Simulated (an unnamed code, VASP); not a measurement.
# AlP in VASP and in the unnamed code

```xyz
2
Lattice="3.8496 0.0000 0.0002 -1.9248 3.3339 0.0000 1.9250 1.1114 3.1737" Properties=species:S:1:pos:R:3 pbc="T T T"
P     0.0001    2.2226    1.5915
Al    1.9249    1.1113    0.7889
```

Change from the starting cell: band edges of the strained film's bulk.

Alike in both runs: task single point; functional r2SCAN; k mesh 9 × 9 × 8; occupations gaussian, width 0.02 eV; no spin polarisation.

|  | VASP | unnamed code |
| --- | --- | --- |
| version | VASP 6.6.1 | unnamed code |
| potentials or method | VASP PAW PBE potentials, release 64 (P, Al), cutoff 550 eV | scalar-relativistic, plane waves, PAW |
| valence electrons in the cell | 8 | 8 |

|  | VASP | unnamed code | unnamed code less VASP |
| --- | --- | --- | --- |
| gap on the k mesh at the Fermi level (eV) | 1.96 | 1.96 | -0.002 |
| least direct gap on the mesh (eV) | 3.95 | 3.95 | -0.001 |
| pressure (GPa) | 0.5 | 0.9 | +0.31 |
| traceless stress, the component that is largest in VASP (GPa) | -0.86 | -0.85 | +0.006 |
| rms of the force components (eV/Å) | 0.003 | 0.003 | -0.0005 |

VASP's potentials were made for PBE, not for r2SCAN. Atom by atom the forces differ by 0.000 eV/Å (rms over components).
